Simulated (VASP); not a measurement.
Wanted: the native input for a VASP 6.6.1 run.

```
Task                   : single point
Functional             : PBE
Potentials or basis    : VASP PAW PBE potentials, release 64 (B, N, H)
Cutoff                 : 520 eV
k mesh                 : 1 × 1 × 1, shifted
Occupations            : gaussian, width 0.01 eV
Spin                   : no spin polarisation
Dipole correction      : no
Further INCAR settings : LREAL = Auto; ALGO = Normal; EDIFF = 1e-06; NBANDS = 94
```

The structure of B18HN17 (a cell with a defect) lies in POSCAR:

```
B18HN17
1.0
    7.4650312809      0.0000000000      0.0000000000
   -3.7325156404      6.4649067293      0.0000000000
    0.0000000000      0.0000000000      6.4954828800
B N H
18 17 1
Direct
    0.1270764970      0.2409781782      0.2449017996
    0.2131155981      0.0996914635      0.7585237779
    0.1202646238      0.5693961483      0.2245062408
    0.2130024563      0.4330776655      0.7472625044
    0.1191292781      0.9028917333      0.2380855873
    0.2128737854      0.7664235652      0.7449763866
    0.4470401366      0.2226596133      0.3178600849
    0.5459513705      0.0997929826      0.7584527796
    0.4792436781      0.5767473782      0.2072834194
    0.5458461929      0.4323790444      0.7595224254
    0.4533570917      0.9026953493      0.2379508105
    0.5463548118      0.7665230594      0.7435228583
    0.7852320384      0.2415217628      0.2415485409
    0.8797597630      0.1001613602      0.7451905923
    0.7685812746      0.5769587622      0.2036933370
    0.8794997630      0.4331316615      0.7472290978
    0.7927069473      0.9142229923      0.2265256037
    0.8796661532      0.7665643657      0.7443585130
    0.1023708328      0.2105931829      0.7505083741
    0.2296671705      0.1228392528      0.2704470653
    0.1021143185      0.5436779598      0.7413589813
    0.2457434049      0.4634018886      0.2223726542
    0.1022210001      0.8771607332      0.7470344631
    0.2300109399      0.7910066268      0.2345985716
    0.4348989312      0.2095539914      0.7754871509
    0.5631360470      0.1244060856      0.2603921966
    0.4356530634      0.5438207144      0.7485671192
    0.4354712627      0.8772105510      0.7464717296
    0.5694849190      0.7966190494      0.2232999400
    0.7686942109      0.2106694955      0.7494919960
    0.9025270810      0.1355849684      0.2393195250
    0.7687374167      0.5439605285      0.7493131629
    0.8871042626      0.4636979110      0.2219231735
    0.7690043181      0.8775087097      0.7411432586
    0.8976135600      0.7972723875      0.2141109946
    0.5171281734      0.3610997158      0.4372375727
```

These files were run (other wordings do the same):

INCAR

```
SYSTEM = B18HN17
PREC = Accurate
ENCUT = 520
EDIFF = 1E-6
ISMEAR = 0
SIGMA = 0.01
LREAL = Auto
LASPH = .True.
NELM = 120
ALGO = Normal
ISIF = 2
LWAVE = .False.
LCHARG = .False.
GGA = PE
NBANDS = 94
GGA_COMPAT = .False.
```

KPOINTS

```
Automatic mesh
0
Gamma
  1 1 1
  0.25 0.25 0.25
```

Potentials or basis: VASP PAW PBE potentials, release 64 (B, N, H).

The run is started by

```sh
$ cat potpaw_PBE.64/B/POTCAR potpaw_PBE.64/N/POTCAR potpaw_PBE.64/H/POTCAR > POTCAR
$ mpirun -np 1 vasp_std > vasp.out
```

Results of the run:

```yaml
Pressure: 5.0 GPa
Largest_force: 0.268 eV/Å
Band_gap_on_the_k_mesh: 3.35 eV
```

It took 4.9 min on 1 thread of Intel(R) Xeon(R) Processor (Emerald Rapids), on a shared host, peak memory 0.43 GiB.
